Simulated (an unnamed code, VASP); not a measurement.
## Two plane-wave programs on BaIrO3

File INCAR:

```
PREC = Accurate
ENCUT = 520
EDIFF = 1E-7
ISMEAR = -1
SIGMA = 0.1
LREAL = F
LASPH = T
NELM = 60
ALGO = Normal
ISIF = 2
LWAVE = F
LCHARG = F
NBANDS = 26
```

The input KPOINTS:

```
Automatic mesh
0
Gamma
  6 6 6
```

The input POSCAR:

```
BaIrO3
1.0
    4.1009000000      0.0000000000      0.0000000000
    0.0000000000      4.1009000000      0.0000000000
    0.0000000000      0.0000000000      4.1009000000
Ba Ir O
1 1 3
Direct
    0.5000000000      0.5000000000      0.5000000000
    0.0000000000      0.0000000000      0.0000000000
    0.5000000000      0.0000000000      0.0000000000
    0.0000000000      0.4951230218      0.0000000000
    0.0000000000      0.0000000000      0.5000000000
```

Input for the unnamed code:

```yaml
crystal:
  lattice:
    - [4.1009, 0.0, 0.0]
    - [0.0, 4.1009, 0.0]
    - [0.0, 0.0, 4.1009]
  atoms:
    - { symbol: Ba, position: [0.5, 0.5, 0.5] }
    - { symbol: Ir, position: [0.0, 0.0, 0.0] }
    - { symbol: O, position: [0.5, 0.0, 0.0] }
    - { symbol: O, position: [0.0, 0.4951230217757078, 0.0] }
    - { symbol: O, position: [0.0, 0.0, 0.5] }
kpoints:
  mp_grid:
    grid: [6, 6, 6]
hamiltonian:
  xc: lda
  pseudopotentials:
    kind: paw
scf:
  convergence:
    dr2_threshold: 1.0e-08
  occupations:
    method: fermi_dirac
output:
  forces: true
```

Alike in both runs: task single point; functional LDA; k mesh 6 × 6 × 6; no spin polarisation.

```csv
,VASP,unnamed code
version,VASP 6.6.1,unnamed code
potentials or method,"VASP PAW LDA potentials, release 64 (Ba_sv, Ir, O), cutoff 520 eV","plane waves, PAW"
occupations,"fermi-dirac, width 0.1 eV",fermi-dirac
valence electrons in the cell,37,45
```

```csv
,VASP,unnamed code,unnamed code less VASP
rms of the force components (eV/Å),0.075,0.064,-0.0114
```

LDA's correlation is that of Perdew and Zunger in VASP and of Perdew and Wang (1992) in the unnamed code. Atom by atom the forces differ by 0.012 eV/Å (rms over components). VASP's potentials hold 37 valence electrons a cell and the unnamed code's 45, so a difference there can come from the potentials and not from the codes.

Neither program's run includes spin-orbit coupling.
